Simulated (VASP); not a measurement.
A run of VASP 6.6.1 is set up as follows.

File INCAR:

```
SYSTEM = BeH2
ALGO = Normal
EDIFF = 1E-6
ENCUT = 600
GGA = PE
GGA_COMPAT = .False.
ISIF = 2
ISMEAR = 0
LASPH = .True.
LCHARG = .False.
LREAL = .False.
LWAVE = .False.
NBANDS = 9
NELM = 120
PREC = Accurate
SIGMA = 0.1
```

KPOINTS

```
k-points
0
Gamma
  20 20 20
  0 0 0
```

The input POSCAR:

```
BeH2
1.0
    0.0000000000      1.9789051571      1.9789051571
    1.9789051571      0.0000000000      1.9789051571
    1.9789051571      1.9789051571      0.0000000000
Be H
1 2
Direct
    0.0000000000      0.0000000000      0.0000000000
    0.2500000000      0.2500000000      0.2500000000
    0.7500000000      0.7500000000      0.7500000000
```

Potentials or basis: VASP PAW PBE potentials, release 64 (Be, H).

The run is started by

```bash
$ cat potpaw_PBE.64/Be/POTCAR potpaw_PBE.64/H/POTCAR > POTCAR
$ mpirun -np 1 vasp_std > vasp.out
```

Question: Predict the pressure.

Answer: 0.0 GPa.

Question: Predict the band gap on the k mesh.

Answer: Zero (bands 2 and 3 overlap by 4.82 eV).

The PBE single point behind this (3 atoms in its input) took 23 s of wall time on one MPI rank of Intel Xeon 8259CL. The host was shared with other jobs.
